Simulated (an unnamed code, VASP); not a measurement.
# One calculation of TiH, two programs

The input INCAR:

```
SYSTEM = TiH
PREC     = Accurate       ! precision mode
ENCUT    = 500            ! plane-wave cutoff, eV
EDIFF    = 1E-6           ! SCF threshold, eV
ISMEAR   = 1              ! smearing method
SIGMA    = 0.1            ! smearing width, eV
LREAL    = .False.        ! projectors in reciprocal space
LASPH    = .True.         ! aspherical terms in the spheres
NELM     = 120            ! most SCF steps
ALGO     = Normal         ! electronic algorithm
ISIF     = 2              ! what is computed and relaxed
LWAVE    = .False.        ! write WAVECAR
LCHARG   = .False.        ! write CHGCAR
GGA      = PS             ! functional
NBANDS   = 21             ! bands
GGA_COMPAT= .False.
```

Contents of KPOINTS:

```
Automatic mesh
0
Gamma
  5 5 4
  0 0 0
```

The input POSCAR:

```
TiH
1.0
    2.9425693064      0.0000000000      0.0000000000
    0.0000000000      2.9425693064      0.0000000000
    0.0000000000      0.0000000000      4.5605137087
Ti H
2 2
Direct
    0.5308100000      0.0181700000      0.4781000000
    0.9962100000      0.5131300000      0.0159000000
    0.0089300000      0.9767900000      0.2512800000
    0.0058400000      0.9969000000      0.7335500000
```

Input for the unnamed code:

```yaml
crystal:
  lattice:
    - [2.9425693063753773, 0.0, 0.0]
    - [0.0, 2.9425693063753773, 0.0]
    - [0.0, 0.0, 4.560513708689635]
  atoms:
    - { symbol: Ti, position: [0.53081, 0.01817, 0.4781] }
    - { symbol: Ti, position: [0.99621, 0.51313, 0.0159] }
    - { symbol: H, position: [0.00893, 0.97679, 0.25128] }
    - { symbol: H, position: [0.00584, 0.9969, 0.73355] }
basis:
  ecutwfc: 540.0
  xc_grid: 2
kpoints:
  mp_grid:
    grid: [5, 5, 4]
hamiltonian:
  xc: pbesol
scf:
  convergence:
    dr2_threshold: 1.0e-09
  occupations:
    method: methfessel_paxton
    width: 0.1
output:
  forces: true
  stress: true
```

Alike in both runs: task single point; functional PBEsol; k mesh 5 × 5 × 4; occupations methfessel-paxton of order 1, width 0.1 eV; no spin polarisation.

|  | VASP | unnamed code |
| --- | --- | --- |
| version | VASP 6.6.1 | unnamed code |
| potentials or method | VASP PAW PBE potentials, release 64 (Ti_sv, H), cutoff 500 eV | plane waves, PAW |
| valence electrons in the cell | 26 | 26 |

```tsv
	VASP	unnamed code	unnamed code less VASP
pressure (GPa)	-1.0	-0.9	+0.11
traceless stress, the component that is largest in VASP (GPa)	2.58	2.58	-0.005
rms of the force components (eV/Å)	0.652	0.652	+0.0001
```

VASP's potentials were made for PBE, not for PBEsol. Atom by atom the forces differ by 0.001 eV/Å (rms over components). The functional is the same, so the differences come from potentials, cutoffs and numerics. The unnamed code's warnings: stress scf threshold loose.

The k mesh is coarse, so the values compare programs but aren't converged.
